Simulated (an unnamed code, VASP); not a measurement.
**Zr3O in VASP and in the unnamed code**

```
Zr O
1.0
     5.36133    0.00000    0.00000
    -2.68066    4.64305    0.00000
     0.00000    0.00000    5.59348
Zr O
6 2
Direct
  0.33276 0.00000 0.00000
  0.33276 0.33276 0.50000
  0.00000 0.33276 0.00000
  0.66724 0.00000 0.50000
  0.66724 0.66724 0.00000
  0.00000 0.66724 0.50000
  0.33333 0.66667 0.25000
  0.66667 0.33333 0.75000
```

Alike in both runs: task single point; functional PBEsol; k mesh 9 × 9 × 8; occupations gaussian, width 0.15 eV; no spin polarisation.

|  | VASP | unnamed code |
| --- | --- | --- |
| version | VASP 6.6.1 | unnamed code |
| potentials or method | VASP PAW PBE potentials, release 64 (Zr_sv, O) | scalar-relativistic, plane waves, PAW |
| plane-wave cutoff (eV) | 520 | 520 |
| valence electrons in the cell | 84 | 84 |

|  | VASP | unnamed code | unnamed code less VASP |
| --- | --- | --- | --- |
| gap on the k mesh at the Fermi level (eV) | none | none | - |
| pressure (GPa) | -0.3 | -0.4 | -0.13 |
| traceless stress, the component that is largest in VASP (GPa) | -8.70 | -8.70 | -0.009 |
| rms of the force components (eV/Å) | 0.255 | 0.260 | +0.0050 |

VASP's potentials were made for PBE, not for PBEsol, and the unnamed code warns of the same on its side. Atom by atom the forces differ by 0.005 eV/Å (rms over components). A gap of «none» marks a metal or a gap that the smearing closes.

Cost of the runs:

- unnamed code: 10 s of wall time on 4 threads of an Intel Xeon Platinum 8375C (Ice Lake), started by `dft run input.yaml --threads 4 --pin off --max-ram 8192MiB --backend cpu --events-out ev --progress --plain --runs-dir out`.

Each time is that of a single run on a host shared with other jobs, which can slow it. A time includes anything else that the run computed. The unnamed code was a development build. These times show the scale of the cost.
